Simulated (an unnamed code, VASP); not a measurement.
Two plane-wave programs on Al3Cu

```
Al Cu
1.0
     3.63505    0.00000    0.00000
     0.00000    3.63505    0.00000
     0.00000    0.00000    4.10397
Al Cu
3 1
Direct
  0.00000 0.50000 0.50000
  0.50000 0.00000 0.50000
  0.50000 0.50000 0.00000
  0.00000 0.00000 0.00000
```

Alike in both runs: task single point; functional LDA; k mesh 12 × 12 × 12; occupations gaussian, width 0.15 eV; no spin polarisation.

```csv
,VASP,unnamed code
version,VASP 6.6.1,unnamed code
potentials or method,"VASP PAW LDA potentials, release 64 (Al, Cu), cutoff 520 eV","scalar-relativistic, plane waves, PAW"
valence electrons in the cell,20,28
```

|  | VASP | unnamed code | unnamed code less VASP |
| --- | --- | --- | --- |
| gap on the k mesh at the Fermi level (eV) | none | none | - |
| pressure (GPa) | 7.8 | 7.6 | -0.25 |
| traceless stress, the component that is largest in VASP (GPa) | -9.31 | -9.29 | +0.017 |

LDA's correlation is that of Perdew and Zunger in VASP and of Perdew and Wang (1992) in the unnamed code. A gap of «none» marks a metal or a gap that the smearing closes. VASP's potentials hold 20 valence electrons a cell and the unnamed code's 28, so a difference there can come from the potentials and not from the codes.

How long it took:

|  | VASP | unnamed code |
| --- | --- | --- |
| wall time | not given | 17 s |
| run on | 1 core | 2 threads |
| processor | Intel Xeon 6975P-C (Granite Rapids) | Arm Neoverse N1 |
| launch command | `mpirun -np 1 vasp_std > vasp.out` | `dft run input.yaml --threads 2 --pin off --max-ram 4096MiB --backend cpu --events-out ev --progress --plain --runs-dir out` |

Each time is that of a single run on a shared host, so it is rough. A run may also have computed things that aren't shown. The unnamed code was a development build. These times show the scale of the cost.
